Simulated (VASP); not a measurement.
# SbAu2 (Pn-3m) in VASP: further runs

The runs below take SbAu2 through single point, relaxation of cell and atoms, with PBE.

All numbers are computed with VASP 6.6.1; they aren't measurements. Logs are shortened: lines on timing, memory, paths and dates and some standing lists are left out, and cuts for length are marked.

**1. The cell of the first run**

The structure is cubic, space group Pn-3m (No. 224). Conventional cell: a = 5.268 Å, b = 5.268 Å, c = 5.268 Å, α = 90.00°, β = 90.00°, γ = 90.00°. Within 3.0 Å of Sb (site symmetry -43m) lie 4 Au at 2.28 Å. Within 3.0 Å of Au (site symmetry -3m) lie 2 Sb at 2.28 Å.

**2. Single point, PBE**

Contents of INCAR:

```
ALGO = Fast
EDIFF = 1E-6
ENCUT = 520
GGA = PE
ISIF = 2
ISMEAR = 0
LASPH = True
LCHARG = True
LELF = True
LREAL = False
LVHAR = True
LWAVE = False
NBANDS = 36
NELM = 80
PREC = Accurate
SIGMA = 0.1
```

Contents of KPOINTS:

```
k-points
0
Gamma
  4 4 4
```

Contents of POSCAR:

```
SbAu2
1.0
    5.2676554000      0.0000000000      0.0000000000
    0.0000000000      5.2676554000      0.0000000000
    0.0000000000      0.0000000000      5.2676554000
Sb Au
2 4
Direct
    0.0000000000      0.0000000000      0.0000000000
    0.5000000000      0.5000000000      0.5000000000
    0.2500000000      0.2500000000      0.2500000000
    0.2500000000      0.7500000000      0.7500000000
    0.7500000000      0.7500000000      0.2500000000
    0.7500000000      0.2500000000      0.7500000000
```

Potentials or basis: VASP PAW PBE potentials, release 64 (Sb, Au).

Started as:

```bash
$ cat potpaw_PBE.64/Sb/POTCAR potpaw_PBE.64/Au/POTCAR > POTCAR
$ mpirun -np 1 vasp_std > vasp.out
```

OUTCAR:

```text
EDIFF = 1E-6
   ENCUT = 520
   GGA = PE
   ISIF = 2
   ISMEAR = 0
   LASPH = True
   LREAL = False
   NELM = 80
   PREC = Accurate

 ion  position               nearest neighbor table
   1  0.000  0.000  0.000-   3 2.28   4 2.28   5 2.28   6 2.28
   2  0.500  0.500  0.500-   3 2.28   4 2.28   5 2.28   6 2.28
   3  0.250  0.250  0.250-   1 2.28   2 2.28
   4  0.250  0.750  0.750-   1 2.28   2 2.28
   5  0.750  0.750  0.250-   1 2.28   2 2.28
   6  0.750  0.250  0.750-   1 2.28   2 2.28

  LATTYP: Found a simple cubic cell.
 ALAT       =     5.2676554000

  Lattice vectors:

 A1 = (   5.2676554000,   0.0000000000,   0.0000000000)
 A2 = (   0.0000000000,   5.2676554000,   0.0000000000)
 A3 = (   0.0000000000,   0.0000000000,   5.2676554000)

Analysis of symmetry for initial positions (statically):
=====================================================================
 Subroutine PRICEL returns:
 Original cell was already a primitive cell.

 Routine SETGRP: Setting up the symmetry group for a
 simple cubic supercell.

 Subroutine GETGRP returns: Found 48 space group operations
 (whereof 24 operations were pure point group operations)
 out of a pool of 48 trial point group operations.

The static configuration has the point symmetry T_d .
 The point group associated with its full space group is O_h .

Analysis of symmetry for dynamics (positions and initial velocities):
=====================================================================
 Subroutine PRICEL returns:
 Original cell was already a primitive cell.

 Routine SETGRP: Setting up the symmetry group for a
 simple cubic supercell.

 Subroutine GETGRP returns: Found 48 space group operations
 (whereof 24 operations were pure point group operations)
 out of a pool of 48 trial point group operations.

The dynamic configuration has the point symmetry T_d .
 The point group associated with its full space group is O_h .

 Subroutine INISYM returns: Found 48 space group operations
 (whereof 24 operations are pure point group operations),
 and found     1 'primitive' translations

----------------------------------------------------------------------------------------

                                     Primitive cell
[... 83 lines left out ...]
   NELM   =     80;   NELMIN=  2; NELMDL= -5     # of ELM steps
   EDIFF  = 0.1E-05   stopping-criterion for ELM
   LREAL  =      F    real-space projection
   EDIFFG = 0.1E-04   stopping-criterion for IOM
   NSW    =      0    number of steps for IOM
   IBRION =     -1    ionic relax: 0-MD 1-quasi-New 2-CG
   NFREE  =      0    steps in history (QN), initial steepest desc. (CG)
   ISIF   =      2    stress and relaxation
   ISYM   =      2    0-nonsym 1-usesym 2-fastsym
   POTIM  = 0.5000    time-step for ionic-motion
   TEBEG  =    0.0;   TEEND  =   0.0 temperature during run
   PSTRESS=    0.0 pullay stress
   NELECT =      54.0000    total number of electrons
   NUPDOWN=      -1.0000    fix difference up-down
   EMIN   =  10.00;   EMAX   =-10.00  energy-range for DOS
   EFERMI =   0.00;   METHOD = LEGACY
   ISMEAR =     0;   SIGMA  =   0.10  broadening in eV -4-tet -1-fermi 0-gaus
   EFERMI_NEDOS =   21; number of points for ismear=-14 and -15
   IALGO  =     68    algorithm
   IMIX   =      4    mixing-type and parameters
     AMIX     =   0.40;   BMIX     =  1.00
     AMIX_MAG =   1.60;   BMIX_MAG =  1.00
  volume/ion in A,a.u.               =      24.36       164.40
  Fermi-wavevector in a.u.,A,eV,Ry     =   1.174687  2.219836 18.774528  1.379889
  Thomas-Fermi vector in A             =   2.311080
   LORBIT       =      0    0 simple, 1 ext, 2 COOP (PROOUT), +10 PAW based schemes
   GGA     = PE    functional components
   LHFCALC =     F    Hartree Fock is set to
   AEXX    =    0.0000 exact exchange contribution
   IVDW    =     0    specifies the selected vdW correction
   LEPSILON=     F    determine dielectric tensor
   LRPA    =     F    only Hartree local field effects (RPA)
 non-spin polarized calculation
 RMM-DIIS sequential band-by-band and
 Gauss-broadening in eV      SIGMA  =   0.10
  energy-cutoff  :      520.00
  volume of cell :      146.17
 maximum number of plane-waves:      3952
 NGX is ok and might be reduce to    40

 number of electron      54.0000013 magnetization

 Free energy of the ion-electron system (eV)
  ---------------------------------------------------
  ext. energy  EPLUGINS =         0.00000000
  ---------------------------------------------------
  free energy    TOTEN  =       -12.75451128 eV

  energy without entropy =      -12.72979682  energy(sigma->0) =      -12.74215405

 E-fermi :   6.0296     XC(G=0): -10.2189

 val. band max:        6.0104709581   @ k =   0.2500   0.2500   0.0000
 cond. band min:       6.1235945058   @ k =   0.2500   0.2500   0.2500
 fundamental gap:      0.1131235476
 Fermi energy:         6.0296469690

 k-point     1 :       0.0000    0.0000    0.0000
  band No.  band energies     occupation
      1      -6.4546      2.00000
      2      -3.1870      2.00000
      3      -1.1988      2.00000
      4      -1.1988      2.00000
      5      -1.1988      2.00000
      6       1.0489      2.00000
[... 379 lines left out ...]
     35      14.6194      0.00000
     36      14.6639      0.00000

------------------------ aborting loop because EDIFF is reached ----------------------------------------

  FORCE on cell =-STRESS in cart. coord.  units (eV):
  Direction    XX          YY          ZZ          XY          YZ          ZX
  --------------------------------------------------------------------------------------
  -------------------------------------------------------------------------------------
  Total       37.6550079     37.6550079     37.6550079     -0.0000000     -0.0000000      0.0000000
  in kB      412.7444631    412.7444631    412.7444631     -0.0000000     -0.0000000      0.0000000
  external PRESSURE =     412.7444631 kB  Pullay stress =       0.0000000 kB

 VOLUME and BASIS-vectors are now :
 -----------------------------------------------------------------------------
  energy-cutoff  :      520.00
  volume of cell :      146.17
      direct lattice vectors                 reciprocal lattice vectors
     5.267655400  0.000000000  0.000000000     0.189837779  0.000000000  0.000000000
     0.000000000  5.267655400  0.000000000     0.000000000  0.189837779  0.000000000
     0.000000000  0.000000000  5.267655400     0.000000000  0.000000000  0.189837779

 POSITION                                       TOTAL-FORCE (eV/Angst)
 -----------------------------------------------------------------------------------
      0.00000      0.00000      0.00000         0.000000     -0.000000     -0.000000
      2.63383      2.63383      2.63383         0.000000     -0.000000     -0.000000
      1.31691      1.31691      1.31691        -0.000000      0.000000      0.000000
      1.31691      3.95074      3.95074        -0.000000      0.000000      0.000000
      3.95074      3.95074      1.31691         0.000000     -0.000000      0.000000
      3.95074      1.31691      3.95074        -0.000000      0.000000     -0.000000
 -----------------------------------------------------------------------------------
    total drift:                                0.000000     -0.000000     -0.000000

  FREE ENERGIE OF THE ION-ELECTRON SYSTEM (eV)
  ---------------------------------------------------
  free  energy   TOTEN  =       -12.7545112788 eV

  energy  without entropy=      -12.7297968233  energy(sigma->0) =      -12.74215405
```

Wall time 23 s (1 thread of AMD EPYC 9R45 (Zen 5), shared host); peak memory 0.21 GiB.

Results:

```yaml
Free_energy: -12.7545 eV
Pressure: 41.3 GPa
Band_gap_on_the_k_mesh: zero (bands 27 and 28 overlap by 2.40 eV)
```

Levels at points of the mesh, in eV from the Fermi level:
```
           k point  band 23  band 24  band 25  band 26  band 27  band 28  band 29  band 30  band 31  band 32
(0.00, 0.00, 0.00)    -0.90    -0.90    -0.90    -0.89    -0.89    -0.89     1.01     1.01     5.21     6.16
(0.50, 0.00, 0.00)    -2.56    -2.56    -1.23    -1.23     0.44     0.44     3.18     3.18     5.35     5.35
(0.50, 0.50, 0.00)    -2.87    -2.87    -0.80    -0.80     0.67     0.67     2.87     2.87     3.21     3.21
(0.50, 0.50, 0.50)    -2.70    -2.70    -2.06    -1.72    -1.72    -1.72     4.64     4.64     4.64     7.66
```

Caveat: the cell stands under pressure; spin-orbit coupling is left out, which moves the levels of the heavy elements.

**3. Single point, PBE**

This run uses another cell than the first one, of 35.73 Å³/atom.

Contents of INCAR:

```
  PREC = Accurate
  ENCUT = 520
  EDIFF = 1E-6
  ISMEAR = 0
  SIGMA = 0.1
  LREAL = F
  LASPH = T
  NELM = 100
  ALGO = Normal
  ISIF = 2
  LWAVE = F
  LCHARG = T
  GGA = PE
  LELF = T
  LVHAR = T
  NBANDS = 36
```

Contents of KPOINTS:

```
Automatic mesh
0
Gamma
  4 4 4
```

POSCAR: that of step 2 with these lines changed.

```diff
@@ -2,5 +2,5 @@
 1.0
-    5.2676554000      0.0000000000      0.0000000000
-    0.0000000000      5.2676554000      0.0000000000
-    0.0000000000      0.0000000000      5.2676554000
+    5.9852219487      0.0000000000      0.0000000000
+    0.0000000000      5.9852219487      0.0000000000
+    0.0000000000      0.0000000000      5.9852219487
 Sb Au
```

Potentials or basis: VASP PAW PBE potentials, release 64 (Sb, Au).

Started as:

```bash
$ cat potpaw_PBE.64/Sb/POTCAR potpaw_PBE.64/Au/POTCAR > POTCAR
$ mpirun -np 1 vasp_std > vasp.out
```

OUTCAR:

```text
PREC = Accurate
   ENCUT = 520
   EDIFF = 1E-6
   ISMEAR = 0
   LREAL = F
   LASPH = T
   NELM = 100
   ISIF = 2
   GGA = PE

 ion  position               nearest neighbor table
   1  0.000  0.000  0.000-   3 2.59   4 2.59   5 2.59   6 2.59
   2  0.500  0.500  0.500-   3 2.59   4 2.59   5 2.59   6 2.59
   3  0.250  0.250  0.250-   1 2.59   2 2.59
   4  0.250  0.750  0.750-   1 2.59   2 2.59
   5  0.750  0.750  0.250-   1 2.59   2 2.59
   6  0.750  0.250  0.750-   1 2.59   2 2.59

  LATTYP: Found a simple cubic cell.
 ALAT       =     5.9852219487

  Lattice vectors:

 A1 = (   5.9852219487,   0.0000000000,   0.0000000000)
 A2 = (   0.0000000000,   5.9852219487,   0.0000000000)
 A3 = (   0.0000000000,   0.0000000000,   5.9852219487)

Analysis of symmetry for initial positions (statically):
=====================================================================
 Subroutine PRICEL returns:
 Original cell was already a primitive cell.

 Routine SETGRP: Setting up the symmetry group for a
 simple cubic supercell.

 Subroutine GETGRP returns: Found 48 space group operations
 (whereof 24 operations were pure point group operations)
 out of a pool of 48 trial point group operations.

The static configuration has the point symmetry T_d .
 The point group associated with its full space group is O_h .

Analysis of symmetry for dynamics (positions and initial velocities):
=====================================================================
 Subroutine PRICEL returns:
 Original cell was already a primitive cell.

 Routine SETGRP: Setting up the symmetry group for a
 simple cubic supercell.

 Subroutine GETGRP returns: Found 48 space group operations
 (whereof 24 operations were pure point group operations)
 out of a pool of 48 trial point group operations.

The dynamic configuration has the point symmetry T_d .
 The point group associated with its full space group is O_h .

[... 112 lines left out ...]
  volume/ion in A,a.u.               =      35.73       241.15
  Fermi-wavevector in a.u.,A,eV,Ry     =   1.033854  1.953701 14.542639  1.068854
  Thomas-Fermi vector in A             =   2.168121
   LORBIT       =      0    0 simple, 1 ext, 2 COOP (PROOUT), +10 PAW based schemes
   GGA     = PE    functional components
   LHFCALC =     F    Hartree Fock is set to
   AEXX    =    0.0000 exact exchange contribution
   IVDW    =     0    specifies the selected vdW correction
   LEPSILON=     F    determine dielectric tensor
   LRPA    =     F    only Hartree local field effects (RPA)
 non-spin polarized calculation
 Gauss-broadening in eV      SIGMA  =   0.10
  energy-cutoff  :      520.00
  volume of cell :      214.41
 maximum number of plane-waves:      5832
 NGX is ok and might be reduce to    48

 number of electron      54.0000012 magnetization

 Free energy of the ion-electron system (eV)
  ---------------------------------------------------
  ext. energy  EPLUGINS =         0.00000000
  ---------------------------------------------------
  free energy    TOTEN  =       -18.88587887 eV

  energy without entropy =      -18.86104100  energy(sigma->0) =      -18.87345994

 E-fermi :   1.9414     XC(G=0):  -8.3437

 val. band max:        1.9200494071   @ k =   0.2500   0.2500   0.0000
 cond. band min:       2.0081817887   @ k =   0.2500   0.2500   0.0000
 fundamental gap:      0.0881323816
 Fermi energy:         1.9413663074

 k-point     1 :       0.0000    0.0000    0.0000
  band No.  band energies     occupation
      1      -7.9186      2.00000
      2      -6.4100      2.00000
      3      -2.8951      2.00000
      4      -2.8951      2.00000
      5      -2.8951      2.00000
      6      -0.9849      2.00000
[... 379 lines left out ...]
     35       8.0515      0.00000
     36       8.9563      0.00000

------------------------ aborting loop because EDIFF is reached ----------------------------------------

  FORCE on cell =-STRESS in cart. coord.  units (eV):
  Direction    XX          YY          ZZ          XY          YZ          ZX
  --------------------------------------------------------------------------------------
  -------------------------------------------------------------------------------------
  Total        0.1991293      0.1991293      0.1991293     -0.0000000      0.0000000     -0.0000000
  in kB        1.4880070      1.4880070      1.4880070     -0.0000000      0.0000000     -0.0000000
  external PRESSURE =       1.4880070 kB  Pullay stress =       0.0000000 kB

 VOLUME and BASIS-vectors are now :
 -----------------------------------------------------------------------------
  energy-cutoff  :      520.00
  volume of cell :      214.41
      direct lattice vectors                 reciprocal lattice vectors
     5.985221949  0.000000000  0.000000000     0.167078182  0.000000000  0.000000000
     0.000000000  5.985221949  0.000000000     0.000000000  0.167078182  0.000000000
     0.000000000  0.000000000  5.985221949     0.000000000  0.000000000  0.167078182

 POSITION                                       TOTAL-FORCE (eV/Angst)
 -----------------------------------------------------------------------------------
      0.00000      0.00000      0.00000         0.000000     -0.000000     -0.000000
      2.99261      2.99261      2.99261         0.000000      0.000000     -0.000000
      1.49631      1.49631      1.49631         0.000000     -0.000000      0.000000
      1.49631      4.48892      4.48892        -0.000000      0.000000     -0.000000
      4.48892      4.48892      1.49631        -0.000000      0.000000      0.000000
      4.48892      1.49631      4.48892         0.000000     -0.000000      0.000000
 -----------------------------------------------------------------------------------
    total drift:                               -0.000000     -0.000000      0.000000

  FREE ENERGIE OF THE ION-ELECTRON SYSTEM (eV)
  ---------------------------------------------------
  free  energy   TOTEN  =       -18.8858788748 eV

  energy  without entropy=      -18.8610410035  energy(sigma->0) =      -18.87345994
```

OSZICAR:

```text
N       E                     dE             d eps       ncg     rms          rms(c)
DAV:   1     0.307745407739E+03    0.30775E+03   -0.22696E+04   720   0.127E+03
DAV:   2    -0.362229709789E+01   -0.31137E+03   -0.29331E+03   824   0.240E+02
DAV:   3    -0.194753407340E+02   -0.15853E+02   -0.15443E+02   820   0.520E+01
DAV:   4    -0.197115647468E+02   -0.23622E+00   -0.23558E+00   804   0.686E+00
DAV:   5    -0.197152861201E+02   -0.37214E-02   -0.37210E-02   840   0.951E-01    0.970E+00
DAV:   6    -0.189311053580E+02    0.78418E+00   -0.35373E+00   744   0.114E+01    0.560E+00
DAV:   7    -0.188992702436E+02    0.31835E-01   -0.11331E-01   800   0.165E+00    0.347E+00
DAV:   8    -0.188872097946E+02    0.12060E-01   -0.51636E-02   768   0.914E-01    0.204E-01
DAV:   9    -0.188859259557E+02    0.12838E-02   -0.39462E-03   764   0.305E-01    0.149E-01
DAV:  10    -0.188858252242E+02    0.10073E-03   -0.10826E-03   784   0.118E-01    0.258E-02
DAV:  11    -0.188858591671E+02   -0.33943E-04   -0.46476E-05   824   0.263E-02    0.263E-02
DAV:  12    -0.188858785916E+02   -0.19424E-04   -0.21651E-05   772   0.181E-02    0.558E-03
DAV:  13    -0.188858788748E+02   -0.28321E-06   -0.96480E-07   592   0.370E-03
   1 F= -.18885879E+02 E0= -.18873460E+02  d E =-.248379E-01
```

It took 38 s on 1 thread of AMD EPYC 9R45 (Zen 5), shared host; peak memory 0.31 GiB.

Results:

```
Free energy            : -18.8859 eV
Pressure               : 0.1 GPa
Band gap on the k mesh : zero (bands 27 and 28 overlap by 1.51 eV)
```

Levels at points of the mesh, in eV from the Fermi level:
| k point | band 25 | band 26 | band 27 | band 28 | band 29 | band 30 |
| --- | --- | --- | --- | --- | --- | --- |
| (0.00, 0.00, 0.00) | -0.68 | -0.48 | -0.48 | -0.48 | 2.33 | 2.47 |
| (0.50, 0.00, 0.00) | -0.82 | -0.82 | 0.25 | 0.25 | 3.91 | 3.91 |
| (0.50, 0.50, 0.00) | -0.65 | -0.65 | 0.37 | 0.37 | 2.76 | 2.76 |
| (0.50, 0.50, 0.50) | -1.25 | -1.14 | -1.14 | -1.14 | 4.17 | 4.29 |

Caveat: spin-orbit coupling is left out, which moves the levels of the heavy elements.

(Continued in part 2 of 2.)

The gap in the log of VASP goes by the Fermi energy; the results here count the filled bands.